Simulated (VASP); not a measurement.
A run of VASP 6.6.1:

POSCAR

```
Cu
1.0
    4.1772297089      0.0000000000      0.0000000000
   -2.0886148545      3.6175870454      0.0000000000
   -1.3924099030      0.0000000000      2.1861479090
Cu
3
Direct
    0.3333333333      0.6666666667      0.0000000000
    0.0000000000      0.0000000000      0.0000000000
    0.6666666667      0.3333333333      0.0000000000
```

The input INCAR.step1:

```
PREC = Accurate
ENCUT = 520
ISMEAR = 0
SIGMA = 0.1
LREAL = F
LASPH = T
NELM = 60
NBANDS = 24
GGA = PE
ALGO = Normal
EDIFF = 1E-4
LWAVE = T
LCHARG = F
```

The input INCAR.step2:

```
PREC = Accurate
ENCUT = 520
EDIFF = 1E-6
ISMEAR = 0
SIGMA = 0.1
LREAL = F
LASPH = T
NELM = 60
ALGO = Normal
ISIF = 2
LWAVE = F
LCHARG = F
METAGGA = R2SCAN
LMIXTAU = T
NBANDS = 24
ISTART = 1
```

The input KPOINTS:

```
regular mesh
0
Gamma
  9 9 16
```

Potentials or basis: VASP PAW PBE potentials, release 64 (Cu).

The run is started by

```sh
$ cat potpaw_PBE.64/Cu/POTCAR > POTCAR
$ cp INCAR.step1 INCAR
$ mpirun -np 1 vasp_std > vasp.out
$ cp INCAR.step2 INCAR
$ mpirun -np 1 vasp_std > vasp.out
```

Hardware: 1 thread of Intel Xeon 8259CL, on a shared host.

Task: How long does it take, and how much memory?

Result: Wall time 21 min on 1 thread of Intel Xeon 8259CL, with other jobs on the host, peak memory 0.34 GiB. Counts: k points 365.
